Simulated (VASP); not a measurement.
The system is SiB.

```
CELL_PARAMETERS angstrom
3.32951 0.00000 0.00000
-1.66475 2.88344 0.00000
0.00000 0.00000 11.07436
ATOMIC_POSITIONS crystal
Si 0.00000 0.00000 0.13467
Si 0.00000 0.00000 0.86533
Si 0.33333 0.66667 0.34625
Si 0.33333 0.66667 0.65375
B 0.66667 0.33333 0.42593
B 0.66667 0.33333 0.57407
B 0.33333 0.66667 0.16218
B 0.33333 0.66667 0.83782
```

The cell was generated, and may not be a known phase.

- Program: VASP 6.6.1
- Task: relaxation of cell and atoms
- Functional: PBE
- Potentials or basis: VASP PAW PBE potentials, release 64 (Si, B)
- Cutoff: 500 eV
- k mesh: 6 × 6 × 2
- Occupations: gaussian, width 0.1 eV
- Spin: no spin polarisation

At the start: pressure 0.4 GPa; volume 13.29 Å³/atom.

Task: Where does the relaxation end?

Result: Over 25 steps the energy falls by 11.0 meV/atom and the volume is 14.46 Å³/atom (+8.8 %); space group P-6m2 (No. 187, to 0.1 Å) before and after.

The path:
```
step  energy change (eV)  largest force (eV/Å)  pressure (GPa)  volume (Å³)
   1              0.0000                0.1828            0.36       106.32
   2             -0.0037                0.1805           -0.10       106.78
   3             -0.0055                0.1603           -0.68       107.37
   4             -0.0074                0.1455           -0.63       107.38
   5             -0.0118                0.1234           -0.45       107.41
   6             -0.0168                0.1705           -0.07       107.48
   7             -0.0124                0.6078            0.66       107.60
   8             -0.0179                0.2712            0.11       107.50
   9             -0.0205                0.2112            0.18       107.54
  10             -0.0264                0.2125            0.40       107.66
  11             -0.0253                0.3164            0.83       107.90
  12             -0.0282                0.2556            0.58       107.76
  13             -0.0318                0.2392            0.42       108.08
  14             -0.0396                0.1911           -0.02       109.03
  15             -0.0439                0.2742           -0.80       110.94
  16             -0.0487                0.2822           -0.61       111.09
  17             -0.0585                0.3084            0.00       111.55
  18             -0.0591                0.4942            1.29       112.44
  19             -0.0621                0.3331            0.67       112.02
  20             -0.0700                0.2403            0.54       112.64
  21             -0.0790                0.1312            0.30       113.99
  22             -0.0795                0.2009            0.23       114.37
  23             -0.0865                0.0724           -0.17       115.39
  24             -0.0871                0.0422           -0.32       115.81
  25             -0.0877                0.0298           -0.04       115.65
```

Final structure:
```
Si B
1.0
     3.34362    0.00000    0.00000
    -1.67181    2.89566    0.00000
     0.00000    0.00000   11.94435
Si B
4 4
Direct
  0.00000 0.00000 0.17167
  0.00000 0.00000 0.82833
  0.33333 0.66667 0.35887
  0.33333 0.66667 0.64113
  0.66667 0.33333 0.43148
  0.66667 0.33333 0.56852
  0.33333 0.66667 0.18634
  0.33333 0.66667 0.81366
```

Caveat: the k points lie up to 0.36 Å⁻¹ apart in the final cell, too coarse for converged energies and pressures of a metal.

The PBE cell relaxation behind this (8 atoms in its input) took 8.9 min on one MPI rank of Intel Xeon 8481C. Command: `mpirun -np 1 vasp_std > vasp.out`. The host was shared, so the time is rough.
